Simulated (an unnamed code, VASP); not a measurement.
**Ge2Sb2Te5: VASP beside the unnamed code**

INCAR

```
SYSTEM = Ge2Sb2Te5
ALGO = Normal ; EDIFF = 1E-6
ENCUT = 500 ; GGA = PE
GGA_COMPAT = .False. ; ISIF = 2
ISMEAR = 0 ; LASPH = .True.
LCHARG = .False. ; LREAL = .False.
LWAVE = .False. ; NBANDS = 44
NELM = 120 ; PREC = Accurate
SIGMA = 0.05
```

KPOINTS

```
k-points
0
Gamma
  10 10 2
  0 0 0
```

File POSCAR:

```
Ge2Sb2Te5
1.0
    4.1938367911      0.0000000000      0.0000000000
   -2.0969183955      3.6319692004      0.0000000000
    0.0000000000      0.0000000000     17.7871256588
Ge Sb Te
2 2 5
Direct
    0.3333333333      0.6666666667      0.4443836701
    0.6666666667      0.3333333333      0.5556163299
    0.3333333333      0.6666666667      0.1120931408
    0.6666666667      0.3333333333      0.8879068592
    0.0000000000      0.0000000000      0.0000000000
    0.3333333333      0.6666666667      0.7900866460
    0.6666666667      0.3333333333      0.2099133540
    0.0000000000      0.0000000000      0.3622484120
    0.0000000000      0.0000000000      0.6377515880
```

Input for the unnamed code:

```yaml
crystal:
  lattice:
    - [4.1938367911, 0.0, 0.0]
    - [-2.0969183955, 3.6319692004, 0.0]
    - [0.0, 0.0, 17.7871256588]
  atoms:
    - { symbol: Ge, position: [0.3333333333, 0.6666666667, 0.4443836701] }
    - { symbol: Ge, position: [0.6666666667, 0.3333333333, 0.5556163299] }
    - { symbol: Sb, position: [0.3333333333, 0.6666666667, 0.1120931408] }
    - { symbol: Sb, position: [0.6666666667, 0.3333333333, 0.8879068592] }
    - { symbol: Te, position: [0.0, 0.0, 0.0] }
    - { symbol: Te, position: [0.3333333333, 0.6666666667, 0.790086646] }
    - { symbol: Te, position: [0.6666666667, 0.3333333333, 0.209913354] }
    - { symbol: Te, position: [0.0, 0.0, 0.362248412] }
    - { symbol: Te, position: [0.0, 0.0, 0.637751588] }
scf:
  occupations: { method: gaussian, width: 0.05 }
output:
  forces: true
  stress: false
hamiltonian:
  xc: pbe
kpoints:
  mp_grid: { grid: [10, 10, 2] }
```

Alike in both runs: task single point; functional PBE; k mesh 10 × 10 × 2; occupations gaussian, width 0.05 eV; no spin polarisation.

|  | VASP | unnamed code |
| --- | --- | --- |
| version | VASP 6.6.1 | unnamed code |
| potentials or method | VASP PAW PBE potentials, release 64 (Ge_d, Sb, Te) | scalar-relativistic, plane waves, PAW |
| plane-wave cutoff (eV) | 500 | 420 |
| valence electrons in the cell | 68 | 138 |

The unnamed code gave:

```
rms of the force components (eV/Å) : 0.078
```

**Question.** Which values does VASP return?

**Answer.** rms of the force components (eV/Å): 0.074.

Atom by atom the forces differ by 0.012 eV/Å (rms over components). VASP's potentials hold 68 valence electrons a cell and the unnamed code's 138, so a difference there can come from the potentials and not from the codes.

Neither program's run includes spin-orbit coupling.

Run times:

|  | VASP | unnamed code |
| --- | --- | --- |
| wall time | not given | 5 s |
| run on | 1 core | 5 threads |
| processor | virtual AMD Turin | Intel Xeon at 2.3 GHz |
| launch command | `mpirun -np 1 vasp_std > vasp.out` | `dft run input.yaml --threads 5 --pin off --max-ram 8192MiB --backend cpu --events-out ev --progress --plain --runs-dir out` |

Each run was timed once on a shared host, so it is rough. A run may also have computed things that aren't shown. The unnamed code was a development build. These times show the scale of the cost.
